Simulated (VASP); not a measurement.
Wanted: the native input for a VASP 6.6.1 run.

- Task: single point
- Functional: HSE06
- Potentials or basis: VASP PAW PBE potentials, release 64 (In_d, Sb)
- Cutoff: 520 eV
- k mesh: 4 × 4 × 4
- Occupations: fermi-dirac, width 0.02 eV
- Spin: no spin polarisation
- Dipole correction: no
- Grid for exact exchange (PRECFOCK): Normal
- Further INCAR settings: ALGO = Normal; EDIFF = 1e-06; NBANDS = 16
- Share of exact exchange: 0.25
- Screening parameter: 0.2079 1/Å

The system is InSb.

```
In Sb
1.0
     0.10315    3.28428    3.28428
     3.28428    0.10315    3.28428
     3.28428    3.28428    0.10315
In Sb
1 1
Direct
  0.00261 0.00261 0.00261
  0.24739 0.24739 0.24739
```

This cell differs from its parent crystal: epitaxial 111 strain -3.0%.

One way to write it, as run:

POSCAR

```
InSb
1.0
    0.1031525913      3.2842802184      3.2842802184
    3.2842802184      0.1031525913      3.2842802184
    3.2842802184      3.2842802184      0.1031525913
In Sb
1 1
Direct
    0.0026055616      0.0026055616      0.0026055616
    0.2473944384      0.2473944384      0.2473944384
```

INCAR.step1

```
ALGO     = Normal         # electronic algorithm
EDIFF    = 1E-5           # SCF threshold, eV
ENCUT    = 520            # plane-wave cutoff, eV
GGA      = PE             # functional
ISIF     = 2              # what is computed and relaxed
ISMEAR   = -1             # smearing method
LASPH    = T              # aspherical terms in the spheres
LCHARG   = F              # write CHGCAR
LREAL    = F              # projectors in reciprocal space
LWAVE    = T              # write WAVECAR
NBANDS   = 16             # bands
NELM     = 60             # most SCF steps
PREC     = Accurate       # precision mode
SIGMA    = 0.02           # smearing width, eV
```

INCAR.step2

```
ALGO     = Normal         # electronic algorithm
EDIFF    = 1E-6           # SCF threshold, eV
ENCUT    = 520            # plane-wave cutoff, eV
GGA      = PE             # functional
HFSCREEN = 0.2079         # screening, 1/A
ISIF     = 2              # what is computed and relaxed
ISMEAR   = -1             # smearing method
ISTART   = 1            
LASPH    = T              # aspherical terms in the spheres
LCHARG   = F              # write CHGCAR
LHFCALC  = T              # exact exchange
LREAL    = F              # projectors in reciprocal space
LWAVE    = F              # write WAVECAR
NBANDS   = 16             # bands
NELM     = 60             # most SCF steps
PREC     = Accurate       # precision mode
PRECFOCK = Normal       
SIGMA    = 0.02           # smearing width, eV
```

KPOINTS

```
k-points
0
Gamma
  4 4 4
```

Potentials or basis: VASP PAW PBE potentials, release 64 (In_d, Sb).

Command:

```bash
$ cat potpaw_PBE.64/In_d/POTCAR potpaw_PBE.64/Sb/POTCAR > POTCAR
$ cp INCAR.step1 INCAR
$ mpirun -np 1 vasp_std > vasp.out
$ cp INCAR.step2 INCAR
$ mpirun -np 1 vasp_std > vasp.out
```

Results of the run:

| Quantity | Value |
| --- | --- |
| Pressure | 1.5 GPa |
| Largest force | 0.037 eV/Å |
| Band gap on the k mesh | 0.42 eV |

Caveat: the k points lie up to 0.43 Å⁻¹ apart; the cell differs from its parent crystal (epitaxial 111 strain -3.0%); the PAW data sets were made with another functional, which shifts forces and pressure a little; spin-orbit coupling is left out, which moves the levels of the heavy elements.

Wall time 13 min on 1 thread of Intel(R) Xeon(R) 6975P-C (Granite Rapids), with other jobs on the host, peak memory 0.32 GiB.
